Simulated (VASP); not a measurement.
# InSb in VASP: relaxation of the atoms with PBE

Aim: the relaxation of the atoms of InSb with PBE.

Program: VASP 6.6.1. These are calculated values, not measurements. Logs are shortened: lines on timing, memory, paths and dates and some standing lists are left out, and cuts for length are marked.

## (1) The cell of the first run

The cell holds a slab with vacuum, 6 atoms: a = 4.692 Å, b = 4.692 Å, c = 23.619 Å, α = 90.00°, β = 90.00°, γ = 120.00°.

## (2) Relaxation of the atoms, PBE

File INCAR:

```
SYSTEM = InSb
ALGO = Normal
DIPOL = 0.5 0.5 0.500
EDIFF = 1E-7
EDIFFG = -0.02
ENCUT = 520
GGA = PE
IBRION = 2
IDIPOL = 3
ISIF = 2
ISMEAR = 0
KPAR = 2
LASPH = .True.
LCHARG = .False.
LDIPOL = .True.
LREAL = .False.
LWAVE = .False.
NELM = 60
NSW = 80
PREC = Accurate
SIGMA = 0.1
```

File KPOINTS:

```
k-points
0
Gamma
  9 9 1
  0 0 0
```

File POSCAR:

```
InSb
1.0
    4.6915474111      0.0000000000      0.0000000000
   -2.3457737056      4.0629992411      0.0000000000
    0.0000000000      0.0000000000     23.6189229460
Sb In
3 3
Direct
    0.0000000000      0.0000000000      0.3175419987
    0.3333333333      0.6666666667      0.4797268887
    0.6666666667      0.3333333333      0.6419117788
    0.3333333333      0.6666666667      0.3580882212
    0.6666666667      0.3333333333      0.5202731113
    0.0000000000      0.0000000000      0.6824580013
```

Potentials or basis: VASP PAW PBE potentials, release 64 (Sb, In_d).

Launch:

```console
> cat potpaw_PBE.64/Sb/POTCAR potpaw_PBE.64/In_d/POTCAR > POTCAR
> mpirun -np 2 vasp_std > vasp.out
```

OUTCAR:

```text
SYSTEM = InSb
   EDIFF = 1E-7
   EDIFFG = -0.02
   ENCUT = 520
   GGA = PE
   IBRION = 2
   ISIF = 2
   ISMEAR = 0
   LASPH = .True.
   LREAL = .False.
   NELM = 60
   NSW = 80
   PREC = Accurate

 ion  position               nearest neighbor table
   1  0.000  0.000  0.318-   4 2.87   4 2.87   4 2.87
   2  0.333  0.667  0.480-   4 2.87   5 2.87   5 2.87   5 2.87
   3  0.667  0.333  0.642-   5 2.87   6 2.87   6 2.87   6 2.87
   4  0.333  0.667  0.358-   2 2.87   1 2.87   1 2.87   1 2.87
   5  0.667  0.333  0.520-   3 2.87   2 2.87   2 2.87   2 2.87
   6  0.000  0.000  0.682-   3 2.87   3 2.87   3 2.87

  LATTYP: Found a hexagonal cell.
 ALAT       =     4.6915474111
 C/A-ratio  =     5.0343566581

  Lattice vectors:

 A1 = (   4.6915474111,   0.0000000000,   0.0000000000)
 A2 = (  -2.3457737056,   4.0629992411,   0.0000000000)
 A3 = (   0.0000000000,   0.0000000000,  23.6189229460)

Analysis of symmetry for initial positions (statically):
=====================================================================
 Subroutine PRICEL returns:
 Original cell was already a primitive cell.

 Routine SETGRP: Setting up the symmetry group for a
 hexagonal supercell.

 Subroutine GETGRP returns: Found  6 space group operations
 (whereof  6 operations were pure point group operations)
 out of a pool of 24 trial point group operations.

The static configuration has the point symmetry C_3v.

Analysis of symmetry for dynamics (positions and initial velocities):
=====================================================================
 Subroutine PRICEL returns:
 Original cell was already a primitive cell.

 Routine SETGRP: Setting up the symmetry group for a
 hexagonal supercell.

 Subroutine GETGRP returns: Found  6 space group operations
 (whereof  6 operations were pure point group operations)
 out of a pool of 24 trial point group operations.

The dynamic configuration has the point symmetry C_3v.

 Subroutine INISYM returns: Found  6 space group operations
 (whereof  6 operations are pure point group operations),
 and found     1 'primitive' translations

----------------------------------------------------------------------------------------

                                     Primitive cell

  volume of cell :     450.2181

  direct lattice vectors                    reciprocal lattice vectors
     4.691547411  0.000000000  0.000000000     0.213149290  0.123061800  0.000000000
    -2.345773706  4.062999241  0.000000000     0.000000000  0.246123600  0.000000000
     0.000000000  0.000000000 23.618922946     0.000000000  0.000000000  0.042338933

  length of vectors
     4.691547411  4.691547411 23.618922946     0.246123600  0.246123600  0.042338933

  position of ions in fractional coordinates (direct lattice)
     0.000000000  0.000000000  0.317541999
     0.333333333  0.666666667  0.479726889
     0.666666667  0.333333333  0.641911779
     0.333333333  0.666666667  0.358088221
     0.666666667  0.333333333  0.520273111
     0.000000000  0.000000000  0.682458001

  ion indices of the primitive-cell ions
   primitive index   ion index
                 1           1
                 2           2
                 3           3
                 4           4
                 5           5
                 6           6

----------------------------------------------------------------------------------------

 KPOINTS: k-points

Automatic generation of k-mesh.
 Grid dimensions read from file:
 generate k-points for:    9    9    1

 Generating k-lattice:

  Cartesian coordinates                     Fractional coordinates (reciprocal lattice)
     0.023683254  0.013673533  0.000000000     0.111111111  0.000000000  0.000000000
     0.000000000  0.027347067  0.000000000     0.000000000  0.111111111  0.000000000
     0.000000000  0.000000000  0.042338933     0.000000000  0.000000000  1.000000000

  Length of vectors
     0.027347067  0.027347067  0.042338933

  Shift w.r.t. Gamma in fractional coordinates (k-lattice)
     0.000000000  0.000000000  0.000000000

 Subroutine IBZKPT returns following result:
 ===========================================

 Found     12 irreducible k-points:

 Following reciprocal coordinates:
            Coordinates               Weight
  0.000000  0.000000  0.000000      1.000000
  0.111111 -0.000000  0.000000      6.000000
  0.222222  0.000000  0.000000      6.000000
  0.333333  0.000000  0.000000      6.000000
  0.444444  0.000000  0.000000      6.000000
  0.111111  0.111111  0.000000      6.000000
  0.222222  0.111111  0.000000     12.000000
  0.333333  0.111111  0.000000     12.000000
  0.444444  0.111111  0.000000      6.000000
  0.222222  0.222222  0.000000      6.000000
  0.333333  0.222222  0.000000     12.000000
  0.333333  0.333333  0.000000      2.000000
   k-points           NKPTS =     12   k-points in BZ     NKDIM =     12   number of bands    NBANDS=     32
   number of dos      NEDOS =    301   number of ions     NIONS =      6
   total plane-waves  NPLWV = 233280
   dimension x,y,z NGX =    36 NGY =   36 NGZ =  180
   dimension x,y,z NGXF=    72 NGYF=   72 NGZF=  360
   ions per type =               3   3
   NGX,Y,Z   is equivalent  to a cutoff of  12.76, 12.76, 12.67 a.u.
   NGXF,Y,Z  is equivalent  to a cutoff of  25.51, 25.51, 25.34 a.u.
 SYSTEM =  InSb
   PREC   = accura    normal or accurate (medium, high low for compatibility)
   ISTART =      0    job   : 0-new  1-cont  2-samecut
   ICHARG =      2    charge: 1-file 2-atom 10-const
   ISPIN  =      1    spin polarized calculation?
   LNONCOLLINEAR =      F non collinear calculations
   LSORBIT =      F    spin-orbit coupling
   LASPH  =      T    aspherical Exc in radial PAW
   ENCUT  =  520.0 eV  38.22 Ry    6.18 a.u.   8.72  8.72 43.92*2*pi/ulx,y,z
   NELM   =     60;   NELMIN=  2; NELMDL= -5     # of ELM steps
   EDIFF  = 0.1E-06   stopping-criterion for ELM
   LREAL  =      F    real-space projection
   EDIFFG = -.2E-01   stopping-criterion for IOM
   NSW    =     80    number of steps for IOM
   IBRION =      2    ionic relax: 0-MD 1-quasi-New 2-CG
   NFREE  =      1    steps in history (QN), initial steepest desc. (CG)
   ISIF   =      2    stress and relaxation
   ISYM   =      2    0-nonsym 1-usesym 2-fastsym
   POTIM  = 0.5000    time-step for ionic-motion
   TEBEG  =    0.0;   TEEND  =   0.0 temperature during run
   PSTRESS=    0.0 pullay stress
   NELECT =      54.0000    total number of electrons
   NUPDOWN=      -1.0000    fix difference up-down
   EMIN   =  10.00;   EMAX   =-10.00  energy-range for DOS
   EFERMI =   0.00;   METHOD = LEGACY
   ISMEAR =     0;   SIGMA  =   0.10  broadening in eV -4-tet -1-fermi 0-gaus
   EFERMI_NEDOS =   21; number of points for ismear=-14 and -15
   IALGO  =     38    algorithm
   IMIX   =      4    mixing-type and parameters
     AMIX     =   0.40;   BMIX     =  1.00
     AMIX_MAG =   1.60;   BMIX_MAG =  1.00
  volume/ion in A,a.u.               =      75.04       506.37
  Fermi-wavevector in a.u.,A,eV,Ry     =   0.807356  1.525682  8.868601  0.651824
  Thomas-Fermi vector in A             =   1.915960
   LORBIT       =      0    0 simple, 1 ext, 2 COOP (PROOUT), +10 PAW based schemes
   GGA     = PE    functional components
   LHFCALC =     F    Hartree Fock is set to
   AEXX    =    0.0000 exact exchange contribution
   IVDW    =     0    specifies the selected vdW correction
   LEPSILON=     F    determine dielectric tensor
   LRPA    =     F    only Hartree local field effects (RPA)
 conjugate gradient relaxation of ions
 non-spin polarized calculation
 Gauss-broadening in eV      SIGMA  =   0.10
  energy-cutoff  :      520.00
  volume of cell :      450.22
 maximum number of plane-waves:     12138
 NGX is ok and might be reduce to    36

 dipolmoment           0.000000      0.000000      0.022485 electrons x Angstroem

--------------------------------------- Ionic step        1  -------------------------------------------

 number of electron      54.0000015 magnetization

 Free energy of the ion-electron system (eV)
  ---------------------------------------------------
  ext. energy  EPLUGINS =         0.00000000
  ---------------------------------------------------
  free energy    TOTEN  =       -19.37074759 eV

  energy without entropy =      -19.35259296  energy(sigma->0) =      -19.36167028

------------------------ aborting loop because EDIFF is reached ----------------------------------------

  FORCE on cell =-STRESS in cart. coord.  units (eV):
  Direction    XX          YY          ZZ          XY          YZ          ZX
  --------------------------------------------------------------------------------------
  -------------------------------------------------------------------------------------
  Total       -0.5629155     -0.5629155      1.4541107      0.0000000     -0.0000000      0.0000000
  in kB       -2.0032302     -2.0032302      5.1746992      0.0000000     -0.0000000      0.0000000
  external PRESSURE =       0.3894129 kB  Pullay stress =       0.0000000 kB
[... 305 lines left out ...]
  energy  without entropy=      -19.4013653430  energy(sigma->0) =      -19.40816161

--------------------------------------- Ionic step        9  -------------------------------------------

 number of electron      54.0000020 magnetization

 dipolmoment           0.000000      0.000000     -0.187070 electrons x Angstroem

 Free energy of the ion-electron system (eV)
  ---------------------------------------------------
  ext. energy  EPLUGINS =         0.00000000
  ---------------------------------------------------
  free energy    TOTEN  =       -19.41527033 eV

  energy without entropy =      -19.40138824  energy(sigma->0) =      -19.40832928

 E-fermi :  -0.0151     XC(G=0):  -4.6391

 val. band max:       -0.0509116792   @ k =   0.1111  -0.0000   0.0000
 cond. band min:       0.0483020699   @ k =   0.4444   0.1111   0.0000
 fundamental gap:      0.0992137491
 Fermi energy:        -0.0150682535

 k-point     1 :       0.0000    0.0000    0.0000
  band No.  band energies     occupation
      1     -15.1659      2.00000
      2     -15.1204      2.00000
      3     -15.1204      2.00000
      4     -15.0553      2.00000
      5     -15.0553      2.00000
      6     -14.7050      2.00000
[... 409 lines left out ...]
     31       3.5421      0.00000
     32       3.7087      0.00000

------------------------ aborting loop because EDIFF is reached ----------------------------------------

 vacuum level on the upper side and lower side of the slab       (xc-potential included)        -1.053         0.697

  FORCE on cell =-STRESS in cart. coord.  units (eV):
  Direction    XX          YY          ZZ          XY          YZ          ZX
  --------------------------------------------------------------------------------------
  -------------------------------------------------------------------------------------
  Total        0.1722502      0.1722502      0.1202220     -0.0000000      0.0000000     -0.0000000
  in kB        0.6129815      0.6129815      0.4278302     -0.0000000      0.0000000     -0.0000000
  external PRESSURE =       0.5512644 kB  Pullay stress =       0.0000000 kB

 VOLUME and BASIS-vectors are now :
 -----------------------------------------------------------------------------
  energy-cutoff  :      520.00
  volume of cell :      450.22
      direct lattice vectors                 reciprocal lattice vectors
     4.691547411  0.000000000  0.000000000     0.213149290  0.123061800  0.000000000
    -2.345773706  4.062999241  0.000000000     0.000000000  0.246123600  0.000000000
     0.000000000  0.000000000 23.618922946     0.000000000  0.000000000  0.042338933
[... 12 lines left out ...]
  FREE ENERGIE OF THE ION-ELECTRON SYSTEM (eV)
  ---------------------------------------------------
  free  energy   TOTEN  =       -19.4152703321 eV

  energy  without entropy=      -19.4013882363  energy(sigma->0) =      -19.40832928

 reached required accuracy - stopping structural energy minimisation

 vacuum level on the upper side and lower side of the slab         3.211         5.003
```

It took 8.9 min on 2 MPI ranks of Intel Xeon 6975P-C (Granite Rapids), shared host; peak memory 0.63 GiB.

Results:

```
Free energy                  : -19.4153 eV
Energy gained by relaxing    : 7.4 meV/atom
Ionic steps                  : 9
Largest force after relaxing : 0.019 eV/Å
Band gap on the k mesh       : zero (bands 27 and 28 overlap by 0.06 eV)
```

Forces in eV/Å, atoms in the order of the input:
```
Sb   0.000  0.000 -0.012
Sb   0.000  0.000 -0.013
Sb   0.000  0.000  0.019
In   0.000  0.000  0.010
In   0.000  0.000 -0.017
In   0.000  0.000  0.014
```

Step by step:
| step | energy change (eV) | largest force (eV/Å) | pressure (GPa) |
| --- | --- | --- | --- |
| 1 | 0.0000 | 0.4720 | 0.04 |
| 2 | -0.0245 | 0.3032 | 0.05 |
| 3 | -0.0404 | 0.0940 | 0.10 |
| 4 | -0.0418 | 0.0749 | 0.10 |
| 5 | -0.0434 | 0.0381 | 0.11 |
| 6 | -0.0434 | 0.0376 | 0.11 |
| 7 | -0.0438 | 0.0340 | 0.10 |
| 8 | -0.0442 | 0.0291 | 0.07 |
| 9 | -0.0445 | 0.0191 | 0.06 |

Final structure:
```
Sb In
1.0
     4.69155    0.00000    0.00000
    -2.34577    4.06300    0.00000
     0.00000    0.00000   23.61892
Sb In
3 3
Direct
  0.00000 0.00000 0.31627
  0.33333 0.66667 0.48163
  0.66667 0.33333 0.64598
  0.33333 0.66667 0.35521
  0.66667 0.33333 0.51937
  0.00000 0.00000 0.68153
```

Levels at points of the mesh, in eV from the Fermi level:
```csv
k point,band 24,band 25,band 26,band 27,band 28,band 29,band 30,band 31
"(0.00, 0.00, 0.00)",-0.63,-0.63,-0.13,0.13,0.13,0.45,0.83,1.39
```

Caveat: spin-orbit coupling is left out, which moves the levels of the heavy elements.

The gap in the log of VASP goes by the Fermi energy; the results here count the filled bands.